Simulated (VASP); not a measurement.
## ZnSe: single point with r2SCAN

ZnSe:

```
CELL_PARAMETERS angstrom
0.04611 2.83660 2.83660
2.83660 0.04611 2.83660
2.83660 2.83660 0.04611
ATOMIC_POSITIONS crystal
Zn 0.00144 0.00144 0.00144
Se 0.24856 0.24856 0.24856
```

| Item | Value |
| --- | --- |
| Program | VASP 6.6.1 |
| Task | single point |
| Functional | r2SCAN |
| Potentials or basis | VASP PAW PBE potentials, release 64 (Zn, Se) |
| Cutoff | 550 eV |
| k mesh | 9 × 9 × 9 |
| Occupations | gaussian, width 0.01 eV |
| Spin | non-collinear spin, zero start, spin-orbit coupling |
| Starting moments | [[0.0, 0.0, 0.0], [0.0, 0.0, 0.0]] μB |
| Dipole correction | no |
| Further INCAR settings | ALGO = Normal; EDIFF = 1e-06; NBANDS = 30 |

* Pressure: 1.6 GPa
* Net moment: 0.00 μB per cell
* Valence electrons inside the program's atomic spheres: Zn 10.78; Se 3.96

Stress tensor (GPa, compression positive):
```
 1.57 -0.69 -0.69
-0.69  1.57 -0.69
-0.69 -0.69  1.57
```

Moments on the atoms (μB; x, y, z):
```
Zn  0.00 0.00 0.00
Se  0.00 0.00 0.00
```

It took 51 min on 1 thread of Intel Xeon 8259CL, on a shared host, peak memory 0.61 GiB.

Caveat: the PAW data sets were made with another functional, which shifts forces and pressure a little.
